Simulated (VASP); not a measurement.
# TiAl14 in VASP: single point with PBE

Aim: the single point of TiAl14 with PBE.

Program: VASP 6.6.1. These are calculated values, not measurements. Logs are shortened: lines on timing, memory, paths and dates and some standing lists are left out, and cuts for length are marked.

## (1) The cell of the first run

The cell holds a slab with vacuum, 15 atoms: a = 4.949 Å, b = 4.949 Å, c = 21.332 Å, α = 90.00°, β = 90.00°, γ = 120.00°.

## (2) Single point, PBE

INCAR reads:

```
SYSTEM = TiAl14
PREC = Accurate
ENCUT = 400
EDIFF = 1E-6
ISMEAR = 1
SIGMA = 0.1
LREAL = .False.
LASPH = .True.
NELM = 120
ALGO = Normal
ISIF = 2
LWAVE = .False.
LCHARG = .False.
LDIPOL = .True.
IDIPOL = 3
DIPOL = 0.5 0.5 0.500
GGA = PE
NBANDS = 40
GGA_COMPAT = .False.
NELMDL = -8
```

KPOINTS reads:

```
regular mesh
0
Gamma
  9 9 1
  0 0 0
```

POSCAR reads:

```
TiAl14
1.0
    4.2859218586      2.4744781388      0.0000000000
   -4.2859218586      2.4744781388      0.0000000000
    0.0000000000      0.0000000000     21.3318491343
Al Ti
14 1
Direct
    0.0024158069      0.0000000000      0.2826616834
    0.3333333333      0.6690824736      0.2826616834
    0.6642508598      0.3309175264      0.2826616834
    0.3333333333      1.0000000000      0.3917109475
    0.6666666667      0.6666666667      0.3932296502
    0.0000000000      0.3333333333      0.3932296502
    0.6665686055      1.0000000000      0.5005398597
    0.0000980612      0.6667647279      0.5005398597
    0.3333333333      0.3332352721      0.5005398597
    0.0018185500      0.0000000000      0.6090540554
    0.3333333333      0.6684852167      0.6090540554
    0.6648481166      0.3315147833      0.6090540554
    0.6666666667      0.6666666667      0.7162708564
    0.0000000000      0.3333333333      0.7162708564
    0.3333333333      1.0000000000      0.7125071076
```

Potentials or basis: VASP PAW PBE potentials, release 64 (Al, Ti_sv).

Command:

```console
$ cat potpaw_PBE.64/Al/POTCAR potpaw_PBE.64/Ti_sv/POTCAR > POTCAR
$ mpirun -np 1 vasp_std > vasp.out
```

OUTCAR:

```text
SYSTEM = TiAl14
   PREC = Accurate
   ENCUT = 400
   EDIFF = 1E-6
   ISMEAR = 1
   LREAL = .False.
   LASPH = .True.
   NELM = 120
   ISIF = 2
   GGA = PE
   NELMDL = -8

 ion  position               nearest neighbor table
   1  0.002  0.000  0.283-   2 2.84   3 2.84   4 2.84   3 2.87   3 2.87   2 2.87   2 2.87   6 2.88
                             5 2.88
   2  0.333  0.669  0.283-   1 2.84   3 2.84   4 2.84   3 2.87   1 2.87   1 2.87   3 2.87   6 2.88
                             5 2.88
   3  0.664  0.331  0.283-   2 2.84   1 2.84   4 2.84   1 2.87   2 2.87   1 2.87   2 2.87   6 2.88
                             5 2.88
   4  0.333  0.000  0.392-   1 2.84   2 2.84   3 2.84   9 2.85   8 2.85   7 2.85   6 2.86   5 2.86
                             5 2.86   5 2.86   6 2.86   6 2.86
   5  0.667  0.667  0.393-   8 2.82   7 2.82   9 2.82   6 2.86   6 2.86   6 2.86   4 2.86   4 2.86
                             4 2.86   1 2.88   2 2.88   3 2.88
   6  0.000  0.333  0.393-   9 2.82   7 2.82   8 2.82   5 2.86   5 2.86   5 2.86   4 2.86   4 2.86
                             4 2.86   1 2.88   3 2.88   2 2.88
   7  0.667  0.000  0.501-   5 2.82   6 2.82  12 2.84  11 2.84   4 2.85  10 2.85   9 2.86   8 2.86
                             8 2.86   9 2.86   9 2.86   8 2.86
   8  0.000  0.667  0.501-   5 2.82   6 2.82  10 2.84  11 2.84   4 2.85  12 2.85   9 2.86   7 2.86
                             7 2.86   9 2.86   7 2.86   9 2.86
   9  0.333  0.333  0.501-   6 2.82   5 2.82  12 2.84  10 2.84   4 2.85  11 2.85   8 2.86   7 2.86
                             7 2.86   8 2.86   7 2.86   8 2.86
  10  0.002  0.000  0.609-  15 2.75  14 2.82  13 2.82   8 2.84   9 2.84  11 2.84  12 2.84   7 2.85
                            12 2.87  11 2.87  11 2.87  12 2.87
  11  0.333  0.668  0.609-  15 2.75  14 2.82  13 2.82   8 2.84   7 2.84  10 2.84  12 2.84   9 2.85
                            12 2.87  10 2.87  10 2.87  12 2.87
  12  0.665  0.332  0.609-  15 2.75  13 2.82  14 2.82   9 2.84   7 2.84  10 2.84  11 2.84   8 2.85
                            11 2.87  10 2.87  11 2.87  10 2.87
  13  0.667  0.667  0.716-  10 2.82  12 2.82  11 2.82  14 2.86  14 2.86  14 2.86  15 2.86  15 2.86
                            15 2.86
  14  0.000  0.333  0.716-  10 2.82  11 2.82  12 2.82  13 2.86  13 2.86  13 2.86  15 2.86  15 2.86
                            15 2.86
  15  0.333  0.000  0.713-  10 2.75  11 2.75  12 2.75  14 2.86  13 2.86  13 2.86  14 2.86  14 2.86
                            13 2.86

  LATTYP: Found a hexagonal cell.
 ALAT       =     4.9489562776
 C/A-ratio  =     4.3103733268

  Lattice vectors:

 A1 = (   4.2859218586,   2.4744781388,   0.0000000000)
 A2 = (  -4.2859218586,   2.4744781388,   0.0000000000)
 A3 = (   0.0000000000,   0.0000000000,  21.3318491343)

Analysis of symmetry for initial positions (statically):
=====================================================================
 Subroutine PRICEL returns:
 Original cell was already a primitive cell.

 Routine SETGRP: Setting up the symmetry group for a
 hexagonal supercell.

 Subroutine GETGRP returns: Found  6 space group operations
 (whereof  2 operations were pure point group operations)
 out of a pool of 24 trial point group operations.

The static configuration has the point symmetry C_1h.
 The point group associated with its full space group is C_3v.

Analysis of symmetry for dynamics (positions and initial velocities):
=====================================================================
 Subroutine PRICEL returns:
 Original cell was already a primitive cell.

 Routine SETGRP: Setting up the symmetry group for a
 hexagonal supercell.

 Subroutine GETGRP returns: Found  6 space group operations
 (whereof  2 operations were pure point group operations)
 out of a pool of 24 trial point group operations.

The dynamic configuration has the point symmetry C_1h.
 The point group associated with its full space group is C_3v.

 Subroutine INISYM returns: Found  6 space group operations
 (whereof  2 operations are pure point group operations),
 and found     1 'primitive' translations

----------------------------------------------------------------------------------------

                                     Primitive cell

  volume of cell :     452.4664

  direct lattice vectors                    reciprocal lattice vectors
     4.285921859  2.474478139  0.000000000     0.116661016  0.202062808  0.000000000
    -4.285921859  2.474478139  0.000000000    -0.116661016  0.202062808  0.000000000
     0.000000000  0.000000000 21.331849134     0.000000000  0.000000000  0.046878261

  length of vectors
[... 73 lines left out ...]
  0.444444  0.111111  0.000000      6.000000
  0.222222  0.222222  0.000000      6.000000
  0.333333  0.222222  0.000000     12.000000
  0.333333  0.333333  0.000000      2.000000
   k-points           NKPTS =     12   k-points in BZ     NKDIM =     12   number of bands    NBANDS=     40
   number of dos      NEDOS =    301   number of ions     NIONS =     15
   total plane-waves  NPLWV = 143360
   dimension x,y,z NGX =    32 NGY =   32 NGZ =  140
   dimension x,y,z NGXF=    64 NGYF=   64 NGZF=  280
   ions per type =              14   1
   NGX,Y,Z   is equivalent  to a cutoff of  10.75, 10.75, 10.91 a.u.
   NGXF,Y,Z  is equivalent  to a cutoff of  21.50, 21.50, 21.82 a.u.
 SYSTEM =  TiAl14
   PREC   = accura    normal or accurate (medium, high low for compatibility)
   ISTART =      0    job   : 0-new  1-cont  2-samecut
   ICHARG =      2    charge: 1-file 2-atom 10-const
   ISPIN  =      1    spin polarized calculation?
   LNONCOLLINEAR =      F non collinear calculations
   LSORBIT =      F    spin-orbit coupling
   LASPH  =      T    aspherical Exc in radial PAW
   ENCUT  =  400.0 eV  29.40 Ry    5.42 a.u.   8.07  8.07 34.79*2*pi/ulx,y,z
   NELM   =    120;   NELMIN=  2; NELMDL= -8     # of ELM steps
   EDIFF  = 0.1E-05   stopping-criterion for ELM
   LREAL  =      F    real-space projection
   EDIFFG = 0.1E-04   stopping-criterion for IOM
   NSW    =      0    number of steps for IOM
   IBRION =     -1    ionic relax: 0-MD 1-quasi-New 2-CG
   NFREE  =      0    steps in history (QN), initial steepest desc. (CG)
   ISIF   =      2    stress and relaxation
   ISYM   =      2    0-nonsym 1-usesym 2-fastsym
   POTIM  = 0.5000    time-step for ionic-motion
   TEBEG  =    0.0;   TEEND  =   0.0 temperature during run
   PSTRESS=    0.0 pullay stress
   NELECT =      54.0000    total number of electrons
   NUPDOWN=      -1.0000    fix difference up-down
   EMIN   =  10.00;   EMAX   =-10.00  energy-range for DOS
   EFERMI =   0.00;   METHOD = LEGACY
   ISMEAR =     1;   SIGMA  =   0.10  broadening in eV -4-tet -1-fermi 0-gaus
   EFERMI_NEDOS =   21; number of points for ismear=-14 and -15
   IALGO  =     38    algorithm
   IMIX   =      4    mixing-type and parameters
     AMIX     =   0.40;   BMIX     =  1.00
     AMIX_MAG =   1.60;   BMIX_MAG =  1.00
  volume/ion in A,a.u.               =      30.16       203.56
  Fermi-wavevector in a.u.,A,eV,Ry     =   0.806017  1.523150  8.839197  0.649663
  Thomas-Fermi vector in A             =   1.914370
   LORBIT       =      0    0 simple, 1 ext, 2 COOP (PROOUT), +10 PAW based schemes
   GGA     = PE    functional components
   LHFCALC =     F    Hartree Fock is set to
   AEXX    =    0.0000 exact exchange contribution
   IVDW    =     0    specifies the selected vdW correction
   LEPSILON=     F    determine dielectric tensor
   LRPA    =     F    only Hartree local field effects (RPA)
 non-spin polarized calculation
 Methfessel and Paxton  Order N= 1 SIGMA  =   0.10
  energy-cutoff  :      400.00
  volume of cell :      452.47
 maximum number of plane-waves:      8248
   NGX = 17   NGY = 17   NGZ = 69

 dipolmoment           0.000000      0.000000      0.542969 electrons x Angstroem

 number of electron      54.0000005 magnetization

 dipolmoment           0.000000      0.000000     -0.016782 electrons x Angstroem

 Free energy of the ion-electron system (eV)
  ---------------------------------------------------
  ext. energy  EPLUGINS =         0.00000000
  ---------------------------------------------------
  free energy    TOTEN  =       -58.23428105 eV

  energy without entropy =      -58.23221678  energy(sigma->0) =      -58.23359296

 E-fermi :   2.6221     XC(G=0):  -6.4692

 val. band max:        2.6184401094   @ k =   0.1111   0.1111   0.0000
 cond. band min:       2.6223561824   @ k =   0.4444   0.1111   0.0000
 fundamental gap:      0.0039160730
 Fermi energy:         2.6221207281

 k-point     1 :       0.0000    0.0000    0.0000
  band No.  band energies     occupation
      1     -54.2460      2.00000
      2     -30.6876      2.00000
      3     -30.4622      2.00000
      4     -30.4622      2.00000
      5      -8.2165      2.00000
      6      -7.3405      2.00000
[... 493 lines left out ...]
     38       5.2781      0.00000
     39       5.2781      0.00000
 [bands above 39 left out]

------------------------ aborting loop because EDIFF is reached ----------------------------------------

 vacuum level on the upper side and lower side of the slab       (xc-potential included)        -0.446        -0.285

  FORCE on cell =-STRESS in cart. coord.  units (eV):
  Direction    XX          YY          ZZ          XY          YZ          ZX
  --------------------------------------------------------------------------------------
  -------------------------------------------------------------------------------------
  Total       -2.5247660     -2.5247660     -0.1484248      0.0000000      0.0000000      0.0000000
  in kB       -8.9401612     -8.9401612     -0.5255703      0.0000000      0.0000000      0.0000000
  external PRESSURE =      -6.1352976 kB  Pullay stress =       0.0000000 kB

 VOLUME and BASIS-vectors are now :
 -----------------------------------------------------------------------------
  energy-cutoff  :      400.00
  volume of cell :      452.47
      direct lattice vectors                 reciprocal lattice vectors
     4.285921859  2.474478139  0.000000000     0.116661016  0.202062808  0.000000000
    -4.285921859  2.474478139  0.000000000    -0.116661016  0.202062808  0.000000000
     0.000000000  0.000000000 21.331849134     0.000000000  0.000000000  0.046878261

 POSITION                                       TOTAL-FORCE (eV/Angst)
 -----------------------------------------------------------------------------------
      0.01035      0.00598      6.02970         0.002746      0.001586      0.001632
     -1.43899      2.48046      6.02970        -0.002746      0.001586      0.001632
      1.42864      2.46252      6.02970        -0.000000     -0.003171      0.001632
      1.42864      0.82483      8.35592        -0.000000      0.000000     -0.005568
      0.00000      3.29930      8.38832        -0.000000      0.000000     -0.000047
     -1.42864      0.82483      8.38832        -0.000000      0.000000     -0.000047
      2.85686      1.64941     10.67744         0.000347      0.000200      0.004621
     -2.85728      1.65014     10.67744        -0.000000     -0.000401      0.004621
      0.00042      1.64941     10.67744        -0.000347      0.000200      0.004621
      0.00779      0.00450     12.99225        -0.003052     -0.001762     -0.005976
     -1.43643      2.47898     12.99225         0.003052     -0.001762     -0.005976
      1.42864      2.46548     12.99225        -0.000000      0.003524     -0.005976
      0.00000      3.29930     15.27938        -0.000000      0.000000     -0.001295
     -1.42864      0.82483     15.27938        -0.000000      0.000000     -0.001295
      1.42864      0.82483     15.19909        -0.000000      0.000000      0.007418
 -----------------------------------------------------------------------------------
    total drift:                               -0.000075     -0.000044      0.000259

  FREE ENERGIE OF THE ION-ELECTRON SYSTEM (eV)
  ---------------------------------------------------
  free  energy   TOTEN  =       -58.2342810543 eV

  energy  without entropy=      -58.2322167762  energy(sigma->0) =      -58.23359296

 vacuum level on the upper side and lower side of the slab         6.178         6.345
```

Wall time 3.4 min (1 thread of Intel Xeon 8481C, shared host); peak memory 0.43 GiB.

Results:

* Free energy: -58.2343 eV
* Largest force: 0.007 eV/Å
* Band gap on the k mesh: zero (bands 27 and 28 overlap by 1.07 eV)

Forces on the atoms (eV/Å):
```
Al   0.003  0.002  0.002
Al  -0.003  0.002  0.002
Al   0.000 -0.003  0.002
Al   0.000  0.000 -0.006
Al   0.000  0.000  0.000
Al   0.000  0.000  0.000
Al   0.000  0.000  0.005
Al   0.000  0.000  0.005
Al   0.000  0.000  0.005
Al  -0.003 -0.002 -0.006
Al   0.003 -0.002 -0.006
Al   0.000  0.004 -0.006
Al   0.000  0.000 -0.001
Al   0.000  0.000 -0.001
Ti   0.000  0.000  0.007
```
